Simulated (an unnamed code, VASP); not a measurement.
**MgO: VASP beside the unnamed code**

The input INCAR:

```
ALGO = Normal
DIPOL = 0.5 0.5 0.383
EDIFF = 1E-6
ENCUT = 520
GGA = PE
GGA_COMPAT = False
IDIPOL = 3
ISIF = 2
ISMEAR = 0
IVDW = 12
LASPH = True
LCHARG = False
LDIPOL = True
LREAL = False
LWAVE = False
NBANDS = 16
NELM = 120
NELMDL = -8
PREC = Accurate
SIGMA = 0.05
```

Contents of KPOINTS:

```
k-points
0
Gamma
  9 9 1
```

Contents of POSCAR:

```
MgO
1.0
    3.2945170974      0.0000000000      0.0000000000
   -1.6472585487      2.8531354995      0.0000000000
    0.0000000000      0.0000000000     17.5000000000
Mg O
2 2
Direct
    0.3333333333      0.6666666667      0.2571428571
    0.3333333333      1.1666666667      0.5085714286
    0.6666666667      0.3333333333      0.2571428571
    0.6666666667      0.8333333333      0.5085714286
```

Input for the unnamed code:

```yaml
crystal:
  lattice:
    - [3.2945170974, 0.0, 0.0]
    - [-1.6472585487, 2.8531354995, 0.0]
    - [0.0, 0.0, 17.5]
  atoms:
    - { symbol: Mg, position: [0.3333333333, 0.6666666667, 0.2571428571] }
    - { symbol: O, position: [0.6666666667, 0.3333333333, 0.2571428571] }
    - { symbol: Mg, position: [0.3333333333, 1.1666666667, 0.5085714286] }
    - { symbol: O, position: [0.6666666667, 0.8333333333, 0.5085714286] }
basis:
  ecutwfc: 420
kpoints:
  mp_grid: { grid: [9, 9, 1] }
hamiltonian:
  xc: pbe
  pseudopotentials: { kind: paw, paw: { folder: soft_1 } }
  dispersion: d3bj
scf:
  occupations: { method: gaussian, width: 0.05 }
output:
  forces: true
  eigenvalues: true
efield:
  axis: 3
  dipole_correction: true
  ramp_width: 0.04
```

Alike in both runs: task single point; functional PBE; dispersion D3(BJ); k mesh 9 × 9 × 1; occupations gaussian, width 0.05 eV; no spin polarisation.

|  | VASP | unnamed code |
| --- | --- | --- |
| version | VASP 6.6.1 | unnamed code |
| potentials or method | VASP PAW PBE potentials, release 64 (Mg, O), cutoff 520 eV | scalar-relativistic, plane waves, PAW |
| valence electrons in the cell | 16 | 32 |

```tsv
	VASP	unnamed code	unnamed code less VASP
gap on the k mesh at the Fermi level (eV)	3.01	3.02	+0.013
least direct gap on the mesh (eV)	3.35	3.35	+0.005
rms of the force components (eV/Å)	0.033	0.032	-0.0003
```

VASP's potentials hold 16 valence electrons a cell and the unnamed code's 32, so a difference there can come from the potentials and not from the codes.

How long it took:

|  | VASP | unnamed code |
| --- | --- | --- |
| wall time | not given | 4.2 s |
| run on | 1 core | 1 thread |
| processor | AMD EPYC 7R43 (Zen 3) | Intel Xeon 6975P-C (Granite Rapids) |
| launch command | `mpirun -np 1 vasp_std > vasp.out` | `dft run input.yaml --threads 1 --pin off --max-ram 3072MiB --backend cpu --events-out ev --progress --plain --runs-dir out` |

Each run was timed once on a host shared with other jobs, which can slow it. A run may also have computed things that aren't shown. The unnamed code was a development build. These times show the scale of the cost.
